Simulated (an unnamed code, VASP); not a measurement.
## SnO: VASP beside the unnamed code

The input INCAR:

```
SYSTEM = SnO
PREC = Accurate
ENCUT = 520
EDIFF = 1E-6
ISMEAR = 0
SIGMA = 0.15
LREAL = .FALSE.
LASPH = .TRUE.
NELM = 60
ALGO = Fast
ISIF = 2
LWAVE = .FALSE.
LCHARG = .FALSE.
GGA = PS
NBANDS = 28
```

The input KPOINTS:

```
regular mesh
0
G
  12 12 10
  0 0 0
```

The input POSCAR:

```
SnO
1.0
    3.6263091335      0.0000000000      0.0000000000
    0.0000000000      3.6263091335      0.0000000000
    0.0000000000      0.0000000000      4.8102990656
Sn O
2 2
Direct
    0.0000000000      0.5000000000      0.2425296443
    0.5000000000      0.0000000000      0.7574703557
    0.0000000000      0.0000000000      0.0000000000
    0.5000000000      0.5000000000      0.0000000000
```

Input for the unnamed code:

```yaml
crystal:
  lattice:
    - [3.6263091335, 0.0, 0.0]
    - [0.0, 3.6263091335, 0.0]
    - [0.0, 0.0, 4.8102990656]
  atoms:
    - { symbol: Sn, position: [0.0, 0.5, 0.2425296443] }
    - { symbol: Sn, position: [0.5, 0.0, 0.7574703557] }
    - { symbol: O, position: [0.0, 0.0, 0.0] }
    - { symbol: O, position: [0.5, 0.5, 0.0] }
basis:
  ecutwfc: 520.0
kpoints:
  mp_grid: { grid: [12, 12, 10] }
hamiltonian:
  xc: pbesol
scf:
  occupations: { method: gaussian, width: 0.15 }
output:
  forces: true
  stress: true
  eigenvalues: true
```

Alike in both runs: task single point; functional PBEsol; k mesh 12 × 12 × 10; occupations gaussian, width 0.15 eV; no spin polarisation.

|  | VASP | unnamed code |
| --- | --- | --- |
| version | VASP 6.6.1 | unnamed code |
| potentials or method | VASP PAW PBE potentials, release 64 (Sn_d, O) | scalar-relativistic, plane waves, PAW |
| plane-wave cutoff (eV) | 520 | 520 |
| valence electrons in the cell | 40 | 40 |

```csv
,VASP,unnamed code,unnamed code less VASP
gap on the k mesh at the Fermi level (eV),none,none,-
pressure (GPa),11.2,10.8,-0.40
"traceless stress, the component that is largest in VASP (GPa)",-4.90,-4.94,-0.041
rms of the force components (eV/Å),0.481,0.434,-0.0465
```

VASP's potentials were made for PBE, not for PBEsol. Atom by atom the forces differ by 0.046 eV/Å (rms over components). A gap of «none» marks a metal or a gap that the smearing closes.

Time and hardware:

|  | VASP | unnamed code |
| --- | --- | --- |
| wall time | not given | 17 s |
| run on | 1 core | 1 thread |
| processor | virtual AMD Turin | Intel Xeon Platinum 8259CL (Skylake/Cascade Lake) |
| launch command | `mpirun -np 1 vasp_std > vasp.out` | `dft run input.yaml --threads 1 --pin off --max-ram 2048MiB --backend cpu --events-out ev --progress --plain --runs-dir out` |

Each run was timed once on a shared host, so it is rough. A time includes anything else that the run computed. The unnamed code was a development build.
